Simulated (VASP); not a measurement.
Input of a VASP 6.6.1 run:

Contents of INCAR:

```
SYSTEM = In2Se3
  PREC = Accurate
  ENCUT = 520
  EDIFF = 1E-6
  ISMEAR = 0
  SIGMA = 0.1
  LREAL = .False.
  LASPH = .True.
  NELM = 80
  ALGO = Normal
  ISIF = 2
  LWAVE = .False.
  LCHARG = .False.
  GGA = PE
  NBANDS = 30
```

The input KPOINTS:

```
Automatic mesh
0
Gamma
  4 4 4
  0 0 0
```

POSCAR

```
In2Se3
1.0
    2.3098807100     -4.0676353500      0.0000000000
    2.3098807100      4.0676353500      0.0000000000
    0.0000000000      0.0000000000      7.2381313300
In Se
2 3
Direct
    0.0000000000      0.0000000000      0.0000000000
    0.0000000000      0.0000000000      0.5000000000
    0.5000000000      0.5000000000      0.5000000000
    0.2541074200      0.7458925800      0.5000000000
    0.7458925800      0.2541074200      0.5000000000
```

Potentials or basis: VASP PAW PBE potentials, release 64 (In_d, Se).

Command:

```bash
$ cat potpaw_PBE.64/In_d/POTCAR potpaw_PBE.64/Se/POTCAR > POTCAR
$ mpirun -np 1 vasp_std > vasp.out
```

Estimate the largest force.

1.153 eV/Å.

What does it give for the band gap on the k mesh?

Zero (bands 22 and 23 overlap by 1.24 eV).

Forces in eV/Å, atoms in the order of the input:
```
In   0.000  0.000  0.000
In   0.000  0.000  0.000
Se   0.000  0.000  0.000
Se   0.000  1.153  0.000
Se   0.000 -1.153  0.000
```

Caveat: the k points lie up to 0.39 Å⁻¹ apart, too coarse for converged energies and pressures of a metal; spin-orbit coupling is left out, which moves the levels of the heavy elements; forces of over 1 eV/Å act on the atoms, so gaps and moduli don't describe the material at rest.

Run time: the PBE single point behind this (5 atoms in its input) took 37 s on one MPI rank of Intel Xeon 6975P-C (Granite Rapids). The host was shared, so the time is rough.
